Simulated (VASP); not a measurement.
# MgSe2 (I4/mmm) in VASP: single point with PBE

Aim: the single point of MgSe2 with PBE.

Everything below comes from runs of VASP 6.6.1. Logs are shortened: lines on timing, memory, paths and dates and some standing lists are left out, and cuts for length are marked.

**1. The cell of the first run**

Symmetry: I4/mmm, No. 139, tetragonal system. The conventional cell has a = 4.969 Å, b = 4.969 Å, c = 7.371 Å, α = 90.00°, β = 90.00°, γ = 90.00°. Mg (site symmetry 4/mmm) has 2 Se at 2.43 Å within 3.2 Å. Se (site symmetry 4mm) has 1 Mg at 2.43 Å and 1 Se at 2.51 Å within 3.2 Å.

**2. Single point, PBE**

File INCAR:

```
PREC = Accurate
ENCUT = 520
EDIFF = 1E-7
ISMEAR = 0
SIGMA = 0.1
LREAL = False
LASPH = True
NELM = 60
ALGO = Normal
ISIF = 2
LWAVE = False
LCHARG = False
GGA = PE
NBANDS = 14
```

File KPOINTS:

```
Automatic mesh
0
Gamma
  6 6 6
```

File POSCAR:

```
MgSe2
1.0
   -2.4845059900      2.4845059900      3.6853837900
    2.4845059900     -2.4845059900      3.6853837900
    2.4845059900      2.4845059900     -3.6853837900
Mg Se
1 2
Direct
    0.0000000000      0.0000000000      0.0000000000
    0.3299287900      0.3299287900      0.0000000000
    0.6700712100      0.6700712100      0.0000000000
```

Potentials or basis: VASP PAW PBE potentials, release 64 (Mg, Se).

Command:

```
cat potpaw_PBE.64/Mg/POTCAR potpaw_PBE.64/Se/POTCAR > POTCAR
mpirun -np 1 vasp_std > vasp.out
```

OUTCAR:

```text
PREC = Accurate
   ENCUT = 520
   EDIFF = 1E-7
   ISMEAR = 0
   LREAL = False
   LASPH = True
   NELM = 60
   ISIF = 2
   GGA = PE

 ion  position               nearest neighbor table
   1  0.000  0.000  0.000-   2 2.43   3 2.43
   2  0.330  0.330  0.000-   1 2.43   3 2.51
   3  0.670  0.670  0.000-   1 2.43   2 2.51

  LATTYP: Found a body centered tetragonal cell.
 ALAT       =     4.9690119800
 C/A-ratio  =     1.4833467115

  Lattice vectors:

 A1 = (  -2.4845059900,   2.4845059900,   3.6853837900)
 A2 = (   2.4845059900,  -2.4845059900,   3.6853837900)
 A3 = (   2.4845059900,   2.4845059900,  -3.6853837900)

Analysis of symmetry for initial positions (statically):
=====================================================================
 Subroutine PRICEL returns:
 Original cell was already a primitive cell.

 Routine SETGRP: Setting up the symmetry group for a
 body centered tetragonal supercell.

 Subroutine GETGRP returns: Found 16 space group operations
 (whereof 16 operations were pure point group operations)
 out of a pool of 16 trial point group operations.

The static configuration has the point symmetry D_4h.

Analysis of symmetry for dynamics (positions and initial velocities):
=====================================================================
 Subroutine PRICEL returns:
 Original cell was already a primitive cell.

 Routine SETGRP: Setting up the symmetry group for a
 body centered tetragonal supercell.

 Subroutine GETGRP returns: Found 16 space group operations
 (whereof 16 operations were pure point group operations)
 out of a pool of 16 trial point group operations.

The dynamic configuration has the point symmetry D_4h.

 Subroutine INISYM returns: Found 16 space group operations
 (whereof 16 operations are pure point group operations),
 and found     1 'primitive' translations

----------------------------------------------------------------------------------------

                                     Primitive cell

  volume of cell :      90.9961

  direct lattice vectors                    reciprocal lattice vectors
    -2.484505990  2.484505990  3.685383790     0.000000000  0.201247251  0.135671080
     2.484505990 -2.484505990  3.685383790     0.201247251  0.000000000  0.135671080
     2.484505990  2.484505990 -3.685383790     0.201247251  0.201247251  0.000000000

  length of vectors
     5.091914543  5.091914543  5.091914543     0.242707845  0.242707845  0.284606591

  position of ions in fractional coordinates (direct lattice)
     0.000000000  0.000000000  0.000000000
     0.329928790  0.329928790  0.000000000
     0.670071210  0.670071210  0.000000000

  ion indices of the primitive-cell ions
[... 92 lines left out ...]
   EFERMI_NEDOS =   21; number of points for ismear=-14 and -15
   IALGO  =     38    algorithm
   IMIX   =      4    mixing-type and parameters
     AMIX     =   0.40;   BMIX     =  1.00
     AMIX_MAG =   1.60;   BMIX_MAG =  1.00
  volume/ion in A,a.u.               =      30.33       204.69
  Fermi-wavevector in a.u.,A,eV,Ry     =   0.877223  1.657711 10.469953  0.769520
  Thomas-Fermi vector in A             =   1.997142
   LORBIT       =      0    0 simple, 1 ext, 2 COOP (PROOUT), +10 PAW based schemes
   GGA     = PE    functional components
   LHFCALC =     F    Hartree Fock is set to
   AEXX    =    0.0000 exact exchange contribution
   IVDW    =     0    specifies the selected vdW correction
   LEPSILON=     F    determine dielectric tensor
   LRPA    =     F    only Hartree local field effects (RPA)
 non-spin polarized calculation
 Gauss-broadening in eV      SIGMA  =   0.10
  energy-cutoff  :      520.00
  volume of cell :       91.00
 maximum number of plane-waves:      2469
 NGX is ok and might be reduce to    40
   NGX = 19   NGY = 19   NGZ = 19

 number of electron      14.0000000 magnetization

 Free energy of the ion-electron system (eV)
  ---------------------------------------------------
  ext. energy  EPLUGINS =         0.00000000
  ---------------------------------------------------
  free energy    TOTEN  =        -8.08508682 eV

  energy without entropy =       -8.06222066  energy(sigma->0) =       -8.07365374

 E-fermi :   1.2738     XC(G=0):  -8.0173

 val. band max:        1.2677967627   @ k =  -0.3333   0.3333   0.3333
 cond. band min:       1.3303458168   @ k =  -0.1667   0.5000   0.1667
 fundamental gap:      0.0625490541
 Fermi energy:         1.2738364301

 k-point     1 :       0.0000    0.0000    0.0000
  band No.  band energies     occupation
      1     -12.3492      2.00000
      2      -9.6689      2.00000
      3      -3.2768      2.00000
      4      -0.2117      2.00000
      5      -0.2117      2.00000
      6       0.0795      2.00000
      7       0.0795      2.00000
      8       1.3660      0.19235
      9       2.7635      0.00000
     10       5.6057      0.00000
     11       5.6057      0.00000
     12       7.7142      0.00000
     13       7.7928      0.00000
     14       7.9379      0.00000
[... 377 lines left out ...]
      1     -12.0413      2.00000
      2     -10.1359      2.00000
      3      -3.0210      2.00000
      4      -1.4088      2.00000
      5      -1.2151      2.00000
      6       0.0626      2.00000
      7       1.1165      1.97389
      8       1.1822      1.80476
      9       5.1978      0.00000
     10       5.9573      0.00000
     11       6.7121      0.00000
     12       6.9617      0.00000
     13       9.1353      0.00000
     14       9.2211      0.00000

 [... further k-points ...]

------------------------ aborting loop because EDIFF is reached ----------------------------------------

  FORCE on cell =-STRESS in cart. coord.  units (eV):
  Direction    XX          YY          ZZ          XY          YZ          ZX
  --------------------------------------------------------------------------------------
  -------------------------------------------------------------------------------------
  Total       -2.0384816     -2.0384816      4.8748873      0.0000000      0.0000000      0.0000000
  in kB      -35.8917450    -35.8917450     85.8326168      0.0000000      0.0000000      0.0000000
  external PRESSURE =       4.6830423 kB  Pullay stress =       0.0000000 kB

 VOLUME and BASIS-vectors are now :
 -----------------------------------------------------------------------------
  energy-cutoff  :      520.00
  volume of cell :       91.00
      direct lattice vectors                 reciprocal lattice vectors
    -2.484505990  2.484505990  3.685383790     0.000000000  0.201247251  0.135671080
     2.484505990 -2.484505990  3.685383790     0.201247251  0.000000000  0.135671080
     2.484505990  2.484505990 -3.685383790     0.201247251  0.201247251  0.000000000

 POSITION                                       TOTAL-FORCE (eV/Angst)
 -----------------------------------------------------------------------------------
      0.00000      0.00000      0.00000        -0.000000     -0.000000      0.000000
      0.00000      0.00000      2.43183         0.000000      0.000000      0.317425
      0.00000      0.00000      4.93894        -0.000000     -0.000000     -0.317425
 -----------------------------------------------------------------------------------
    total drift:                               -0.000000     -0.000000      0.000000

  FREE ENERGIE OF THE ION-ELECTRON SYSTEM (eV)
  ---------------------------------------------------
  free  energy   TOTEN  =        -8.0850868190 eV

  energy  without entropy=       -8.0622206565  energy(sigma->0) =       -8.07365374
```

OSZICAR:

```text
N       E                     dE             d eps       ncg     rms          rms(c)
DAV:   1     0.590237310514E+02    0.59024E+02   -0.52173E+03   840   0.781E+02
DAV:   2    -0.328138945144E+01   -0.62305E+02   -0.57911E+02  1092   0.127E+02
DAV:   3    -0.840508309556E+01   -0.51237E+01   -0.50660E+01  1104   0.413E+01
DAV:   4    -0.845721328808E+01   -0.52130E-01   -0.52122E-01   996   0.494E+00
DAV:   5    -0.845768719573E+01   -0.47391E-03   -0.47389E-03  1134   0.485E-01    0.393E+00
DAV:   6    -0.814049640624E+01    0.31719E+00   -0.32816E-01   894   0.236E+00    0.251E+00
DAV:   7    -0.808416027879E+01    0.56336E-01   -0.17256E-01  1014   0.172E+00    0.992E-01
DAV:   8    -0.808510185796E+01   -0.94158E-03   -0.12227E-02   972   0.608E-01    0.146E-01
DAV:   9    -0.808490030129E+01    0.20156E-03   -0.18345E-03  1020   0.209E-01    0.780E-02
DAV:  10    -0.808506367602E+01   -0.16337E-03   -0.22053E-04   924   0.867E-02    0.195E-02
DAV:  11    -0.808508515586E+01   -0.21480E-04   -0.32538E-05  1038   0.327E-02    0.130E-02
DAV:  12    -0.808508600713E+01   -0.85128E-06   -0.10466E-05  1026   0.147E-02    0.378E-03
DAV:  13    -0.808508670067E+01   -0.69354E-06   -0.11488E-06   978   0.587E-03    0.916E-04
DAV:  14    -0.808508681714E+01   -0.11647E-06   -0.15331E-07  1004   0.205E-03    0.584E-04
DAV:  15    -0.808508681903E+01   -0.18834E-08   -0.41707E-09   558   0.338E-04
   1 F= -.80850868E+01 E0= -.80736537E+01  d E =-.228662E-01
```

stdout:

```text
POSCAR found type information on POSCAR MgSe
 POSCAR found :  2 types and       3 ions
 scaLAPACK will be used
 LDA part: xc-table for (Slater+PW92), standard interpolation
 POSCAR, INCAR and KPOINTS ok, starting setup
 FFT: planning ... GRIDC
 FFT: planning ... GRID_SOFT
 FFT: planning ... GRID
 WAVECAR not read
 entering main loop
```

It took 59 s on 1 thread of Intel Xeon 8259CL, shared host; peak memory 0.25 GiB.

Results:

* Free energy: -8.0851 eV
* Pressure: 0.5 GPa
* Largest force: 0.317 eV/Å
* Band gap on the k mesh: zero (band 7 reaches 2.01 eV, above the bottom of band 8 at 0.82 eV)

Forces on the atoms (eV/Å):
```
Mg   0.000  0.000  0.000
Se   0.000  0.000  0.317
Se   0.000  0.000 -0.317
```

Stress tensor (GPa, compression positive):
```
-3.59  0.00  0.00
 0.00 -3.59  0.00
 0.00  0.00  8.58
```
